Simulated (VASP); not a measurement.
Write the native input for VASP 6.6.1 that does the following.

```
Task                   : single point
Functional             : PBE
Potentials or basis    : VASP PAW PBE potentials, release 64 (Mg, Zn, O)
Cutoff                 : 520 eV
k mesh                 : 4 × 4 × 4
Occupations            : gaussian, width 0.1 eV
Spin                   : no spin polarisation
Dipole correction      : no
Further INCAR settings : ALGO = Normal; EDIFF = 1e-07; NBANDS = 41
```

The structure of Mg3Zn2O5 lies in POSCAR:

```
Mg3Zn2O5
1.0
    0.0000103109     -3.0345147546      0.0000178368
    3.0345938623     -0.0000103865      0.0000053862
   -1.5172156950      1.5170993650     10.7017219413
Mg Zn O
3 2 5
Direct
    0.5996581549      0.5996697592      0.1993260386
   -0.0000106431     -0.0000065783      0.0000003532
    0.4003333843      0.4003357431      0.8006750475
    0.8002300886      0.8002103926      0.6004458371
    0.1997735444      0.1997777642      0.3995544514
    0.5000052680      0.5000030043      1.0000004533
    0.9014855313      0.9014795007      0.8029497745
    0.3010753586      0.3010796140      0.6021387114
    0.6989266861      0.6989333817      0.3978599420
    0.0985226270      0.0985174189      0.1970493910
```

One way to write it, as run:

INCAR

```
SYSTEM = Mg3Zn2O5
PREC     = Accurate       ! precision mode
ENCUT    = 520            ! plane-wave cutoff, eV
EDIFF    = 1E-7           ! SCF threshold, eV
ISMEAR   = 0              ! smearing method
SIGMA    = 0.1            ! smearing width, eV
LREAL    = .False.        ! projectors in reciprocal space
LASPH    = .True.         ! aspherical terms in the spheres
NELM     = 80             ! most SCF steps
ALGO     = Normal         ! electronic algorithm
ISIF     = 2              ! what is computed and relaxed
LWAVE    = .False.        ! write WAVECAR
LCHARG   = .True.         ! write CHGCAR
GGA      = PE             ! functional
LELF     = .True.         ! ELF
LVHAR    = .True.       
NBANDS   = 41             ! bands
```

KPOINTS

```
regular mesh
0
Gamma
  4 4 4
  0 0 0
```

Potentials or basis: VASP PAW PBE potentials, release 64 (Mg, Zn, O).

Command:

```console
$ cat potpaw_PBE.64/Mg/POTCAR potpaw_PBE.64/Zn/POTCAR potpaw_PBE.64/O/POTCAR > POTCAR
$ mpirun -np 1 vasp_std > vasp.out
```

Results of the run:

```
Pressure               : -0.1 GPa
Largest force          : 0.045 eV/Å
Band gap on the k mesh : 2.04 eV (least direct gap 2.88 eV)
```

Caveat: the k points lie up to 0.52 Å⁻¹ apart.

It took 80 s on 1 thread of Intel(R) Xeon(R) 6975P-C (Granite Rapids), on a shared host, peak memory 0.28 GiB.
